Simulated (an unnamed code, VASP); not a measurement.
**Zn2Sb3: VASP beside the unnamed code**

INCAR

```
ALGO = Normal ; EDIFF = 1E-6
ENCUT = 520 ; GGA = PE
ISIF = 2 ; ISMEAR = 0
LASPH = T ; LCHARG = T
LELF = T ; LREAL = F
LVHAR = T ; LWAVE = F
NBANDS = 50 ; NELM = 60
PREC = Accurate ; SIGMA = 0.1
```

The input KPOINTS:

```
k-points
0
Gamma
  3 3 3
```

POSCAR

```
Zn2Sb3
1.0
    3.3045618621      1.9078896806      6.0147988371
   -3.3045618621      1.9078896806      6.0147988371
    0.0000000000     -3.8157793614      6.0147988371
Zn Sb
4 6
Direct
    0.8521800000      0.8521800000      0.8521800000
    0.6478200000      0.6478200000      0.6478200000
    0.1478200000      0.1478200000      0.1478200000
    0.3521800000      0.3521800000      0.3521800000
    0.0562500000      0.4437500000      0.7500000000
    0.7500000000      0.0562500000      0.4437500000
    0.4437500000      0.7500000000      0.0562500000
    0.9437500000      0.5562500000      0.2500000000
    0.2500000000      0.9437500000      0.5562500000
    0.5562500000      0.2500000000      0.9437500000
```

Input for the unnamed code:

```yaml
crystal:
  lattice:
    - [3.3045618621, 1.9078896806, 6.0147988371]
    - [-3.3045618621, 1.9078896806, 6.0147988371]
    - [0.0, -3.8157793614, 6.0147988371]
  atoms:
    - { symbol: Zn, position: [0.85218, 0.85218, 0.85218] }
    - { symbol: Zn, position: [0.64782, 0.64782, 0.64782] }
    - { symbol: Zn, position: [0.14782, 0.14782, 0.14782] }
    - { symbol: Zn, position: [0.35218, 0.35218, 0.35218] }
    - { symbol: Sb, position: [0.05625, 0.44375, 0.75] }
    - { symbol: Sb, position: [0.75, 0.05625, 0.44375] }
    - { symbol: Sb, position: [0.44375, 0.75, 0.05625] }
    - { symbol: Sb, position: [0.94375, 0.55625, 0.25] }
    - { symbol: Sb, position: [0.25, 0.94375, 0.55625] }
    - { symbol: Sb, position: [0.55625, 0.25, 0.94375] }
basis:
  ecutwfc: 420
kpoints:
  mp_grid: { grid: [3, 3, 3] }
hamiltonian:
  xc: pbe
scf:
  occupations: { method: gaussian, width: 0.1 }
  lower_state_search: "off"
output:
  forces: true
  stress: true
  eigenvalues: true
```

Alike in both runs: task single point; functional PBE; k mesh 3 × 3 × 3; occupations gaussian, width 0.1 eV; no spin polarisation.

```csv
,VASP,unnamed code
version,VASP 6.6.1,unnamed code
potentials or method,"VASP PAW PBE potentials, release 64 (Zn, Sb)","scalar-relativistic, plane waves, PAW"
plane-wave cutoff (eV),520,420
valence electrons in the cell,78,138
```

VASP gave:

| Item | Value |
| --- | --- |
| gap on the k mesh at the Fermi level (eV) | none |
| pressure (GPa) | 9.3 |
| traceless stress, the component that is largest in VASP (GPa) | -3.51 |
| rms of the force components (eV/Å) | 0.145 |

Task: Estimate the unnamed code's values.

Result: gap on the k mesh at the Fermi level (eV): none; pressure (GPa): 9.2; traceless stress, the component that is largest in VASP (GPa): -3.49; rms of the force components (eV/Å): 0.144.

Atom by atom the forces differ by 0.001 eV/Å (rms over components). A gap of «none» marks a metal or a gap that the smearing closes. The functional is the same, so the differences come from potentials, cutoffs and numerics. VASP's potentials hold 78 valence electrons a cell and the unnamed code's 138, so a difference there can come from the potentials and not from the codes.

The k mesh is coarse, so the values compare programs but aren't converged. Spin-orbit coupling is off throughout.

How long it took:

|  | VASP | unnamed code |
| --- | --- | --- |
| wall time | not given | 7.3 s |
| run on | 1 core | 1 thread |
| processor | AMD EPYC 9R45 (Zen 5) | Arm Neoverse V2 |
| launch command | `mpirun -np 1 vasp_std > vasp.out` | `dft run input.yaml --threads 1 --pin off --max-ram 2560MiB --backend cpu --events-out ev --progress --plain --runs-dir out` |

Each run was timed once on a shared host, so it is rough. A time includes anything else that the run computed. The unnamed code was a development build. These times show the scale of the cost.
